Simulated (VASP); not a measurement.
A run of VASP 6.6.1:

The input POSCAR:

```
SiGe
1.0
    1.9620006346      1.1327615945      6.4003360102
   -1.9620006346      1.1327615945      6.4003360102
    0.0000000000     -2.2655231891      6.4003360102
Si Ge
2 2
Direct
    0.4477756993      0.4517563301      0.4200029117
    0.5596404912      0.5533046115      0.5773842773
    0.9298213388      0.9257387713      0.9526171436
    0.0673107446      0.0723041171      0.0483933927
```

File INCAR.step1:

```
PREC = Accurate
ENCUT = 520
ISMEAR = -1
SIGMA = 0.026
LREAL = False
LASPH = True
NELM = 60
NBANDS = 26
GGA = PE
ALGO = Normal
EDIFF = 1E-4
LWAVE = True
LCHARG = False
```

File INCAR.step2:

```
PREC = Accurate
ENCUT = 520
EDIFF = 1E-7
ISMEAR = -1
SIGMA = 0.026
LREAL = False
LASPH = True
NELM = 60
ALGO = Normal
ISIF = 2
LWAVE = False
LCHARG = False
METAGGA = R2SCAN
LMIXTAU = True
NBANDS = 26
ISTART = 1
```

KPOINTS

```
Automatic mesh
0
Gamma
  4 4 4
```

Potentials or basis: VASP PAW PBE potentials, release 64 (Si, Ge_d).

The run is started by

```console
$ cat potpaw_PBE.64/Si/POTCAR potpaw_PBE.64/Ge_d/POTCAR > POTCAR
$ cp INCAR.step1 INCAR
$ mpirun -np 1 vasp_std > vasp.out
$ cp INCAR.step2 INCAR
$ mpirun -np 1 vasp_std > vasp.out
```

Hardware: 1 thread of Intel(R) Xeon(R) Platinum 8559C (Emerald Rapids), with other jobs on the host.

Problem. Estimate the wall time of this run.

Solution. Wall time 7.9 min on 1 thread of Intel(R) Xeon(R) Platinum 8559C (Emerald Rapids), with other jobs on the host, peak memory 0.39 GiB. Counts: k points 36.
